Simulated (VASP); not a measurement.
Here is a VASP 6.6.1 calculation.

The input INCAR:

```
SYSTEM = Ag
ALGO = Normal ; EDIFF = 1E-6
ENCUT = 320 ; GGA_COMPAT = .FALSE.
ISMEAR = 1 ; LASPH = .TRUE.
LCHARG = .FALSE. ; LMAXMIX = 4
LMIXTAU = .TRUE. ; LREAL = .FALSE.
LWAVE = .FALSE. ; METAGGA = MS2
NBANDS = 16 ; NELM = 120
PREC = Normal ; SIGMA = 0.05
```

Contents of KPOINTS:

```
Automatic mesh
0
Gamma
  26 26 26
  0 0 0
```

File KPOINTS_OPT:

```
path GXWKGLUWLK,UX
12
line-mode
reciprocal
 0.0000000000  0.0000000000  0.0000000000  G
 0.5000000000  0.0000000000  0.5000000000  X

 0.5000000000  0.0000000000  0.5000000000  X
 0.5000000000  0.2500000000  0.7500000000  W

 0.5000000000  0.2500000000  0.7500000000  W
 0.3750000000  0.3750000000  0.7500000000  K

 0.3750000000  0.3750000000  0.7500000000  K
 0.0000000000  0.0000000000  0.0000000000  G

 0.0000000000  0.0000000000  0.0000000000  G
 0.5000000000  0.5000000000  0.5000000000  L

 0.5000000000  0.5000000000  0.5000000000  L
 0.6250000000  0.2500000000  0.6250000000  U

 0.6250000000  0.2500000000  0.6250000000  U
 0.5000000000  0.2500000000  0.7500000000  W

 0.5000000000  0.2500000000  0.7500000000  W
 0.5000000000  0.5000000000  0.5000000000  L

 0.5000000000  0.5000000000  0.5000000000  L
 0.3750000000  0.3750000000  0.7500000000  K

 0.6250000000  0.2500000000  0.6250000000  U
 0.5000000000  0.0000000000  0.5000000000  X
```

The input POSCAR:

```
Ag
1.0
    0.0000000000      2.0427500000      2.0427500000
    2.0427500000      0.0000000000      2.0427500000
    2.0427500000      2.0427500000      0.0000000000
Ag
1
Direct
    0.0000000000      0.0000000000      0.0000000000
```

Potentials or basis: VASP PAW PBE potentials, release 64 (Ag).

Launch:

```console
$ cat potpaw_PBE.64/Ag/POTCAR > POTCAR
$ mpirun -np 1 vasp_std > vasp.out
```

(1) Estimate the band gap along the path.

(2) Estimate the pressure.

Results:

(1) zero within the smearing.

(2) -2.1 GPa.

Caveat: the PAW data sets were made with another functional, which shifts forces and pressure a little.

Run time: the MS2 band structure behind this took 2.1 min of wall time on one MPI rank of Intel Xeon Platinum 8259CL (Skylake/Cascade Lake). The host was shared, so the time is rough.
